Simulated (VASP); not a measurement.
The system is CaH3.

```
Ca H
1.0
     4.42045    0.00000    0.00000
    -2.21022    3.82822    0.00000
     0.00000    0.00000    5.95176
Ca H
2 6
Direct
  0.66667 0.33333 0.75000
  0.33333 0.66667 0.75000
  0.25000 0.00000 0.95305
  0.75000 0.00000 0.95305
  0.00000 0.25000 0.95305
  0.25000 0.25000 0.95305
  0.00000 0.75000 0.95305
  0.75000 0.75000 0.95305
```

| Quantity | Value |
| --- | --- |
| Program | VASP 6.6.1 |
| Task | relaxation of cell and atoms |
| Functional | PBE |
| Potentials or basis | VASP PAW PBE potentials, release 64 (Ca_sv, H) |
| Cutoff | 500 eV |
| k mesh | 6 × 6 × 4 |
| Occupations | gaussian, width 0.1 eV |
| Spin | no spin polarisation |

At the start: pressure 14.3 GPa; volume 12.59 Å³/atom.

Question: Where does the relaxation end?

Answer: Over 43 steps the energy falls by 700.2 meV/atom and the volume is 10.26 Å³/atom (-18.5 %); space group P6/mmm (No. 191, to 0.05 Å).

The path:
```csv
step,energy change (eV),largest force (eV/Å),pressure (GPa),volume (Å³)
1,0.0000,1.3954,14.29,100.72
3,-1.6968,0.6700,1.24,130.02
5,-1.7294,0.9239,-0.15,137.18
7,-2.5377,0.6580,-0.50,145.15
9,-3.4123,0.1778,1.29,136.54
11,-3.4735,0.1630,0.27,139.44
13,-3.5392,0.1671,-0.42,139.04
15,-3.5891,0.3787,0.96,133.69
17,-3.6998,0.4358,0.13,135.15
19,-3.7578,0.4644,-0.70,136.47
21,-3.9037,0.2820,-2.33,130.35
23,-4.3827,0.5186,-1.51,103.14
25,-4.3134,0.8350,0.10,101.55
27,-4.3631,0.9012,1.14,96.40
29,-4.3807,0.8780,1.98,92.80
31,-4.4749,0.9360,3.53,86.13
33,-4.5954,0.7584,1.98,88.45
35,-5.0920,0.3708,-3.40,95.58
37,-5.3027,0.2990,-3.03,93.11
39,-5.4617,0.4509,0.30,84.36
41,-5.5940,0.1084,0.51,81.01
43,-5.6015,0.0346,-0.19,82.11
```

Final structure:
```cif
data_structure
_symmetry_space_group_name_H-M 'P 1'
_symmetry_Int_Tables_number 1
_cell_length_a 5.6415
_cell_length_b 5.6415
_cell_length_c 2.9791
_cell_angle_alpha 90.000
_cell_angle_beta 90.000
_cell_angle_gamma 120.000
_cell_volume 82.11
loop_
_atom_site_label
_atom_site_type_symbol
_atom_site_fract_x
_atom_site_fract_y
_atom_site_fract_z
_atom_site_occupancy
Ca1 Ca 0.66667 0.33333 0.52402 1
Ca2 Ca 0.33333 0.66667 0.52402 1
H1 H 0.33074 0.00000 0.02838 1
H2 H 0.66926 0.00000 0.02838 1
H3 H 0.00000 0.33074 0.02838 1
H4 H 0.33074 0.33074 0.02838 1
H5 H 0.00000 0.66926 0.02838 1
H6 H 0.66926 0.66926 0.02838 1
```

Caveat: the volume moved by over 15 % at a fixed basis, so the end points are rough.

Run time: the PBE cell relaxation behind this (8 atoms in its input) took 10 min (wall time) on one MPI rank of Intel Xeon 6975P-C (Granite Rapids). Launch command: `mpirun -np 1 vasp_std > vasp.out`. The host was shared with other jobs.
